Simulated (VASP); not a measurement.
**PtSe2: single point with HSE06**

Slab: PtSe2, a slab with vacuum.

```
CELL_PARAMETERS angstrom
3.62873 0.00000 0.00000
-1.81437 3.14257 0.00000
0.00000 0.00000 30.06206
ATOMIC_POSITIONS crystal
Pt 0.00000 0.00000 0.29938
Se 0.33333 0.66667 0.34458
Se 0.66667 0.33333 0.25418
```

This cell differs from its parent crystal: strain -2.0%.

```
Program             : VASP 6.6.1
Task                : single point
Functional          : HSE06
Potentials or basis : VASP PAW PBE potentials, release 64 (Pt, Se)
Cutoff              : 520 eV
k mesh              : 6 × 6 × 1
Occupations         : gaussian, width 0.01 eV
Spin                : no spin polarisation
```

| Item | Value |
| --- | --- |
| Largest force | 0.293 eV/Å |
| Band gap on the k mesh | 2.10 eV, indirect (least direct gap 2.26 eV) |

Forces on the atoms (eV/Å):
```
Pt   0.000  0.000  0.000
Se   0.000  0.000 -0.293
Se   0.000  0.000  0.293
```

Levels at points of the mesh, in eV from the valence-band top:
| k point | band 8 | band 9 | band 10 | band 11 | band 12 | band 13 | band 14 | band 15 |
| --- | --- | --- | --- | --- | --- | --- | --- | --- |
| (0.00, 0.00, 0.00) | -2.11 | -1.02 | 0.00 | 0.00 | 3.58 | 3.58 | 5.13 | 5.59 |
| (0.50, 0.00, 0.00) | -3.19 | -2.73 | -2.02 | -1.96 | 3.08 | 3.29 | 5.40 | 6.83 |

Run time: 27 min on 1 thread of Intel(R) Xeon(R) Platinum 8259CL CPU @ 2.50GHz (Skylake/Cascade Lake), with other jobs on the host, peak memory 0.64 GiB.

Caveat: the cell differs from its parent crystal (strain -2.0%); the PAW data sets were made with another functional, which shifts forces and pressure a little; spin-orbit coupling is left out, which moves the levels of the heavy elements.
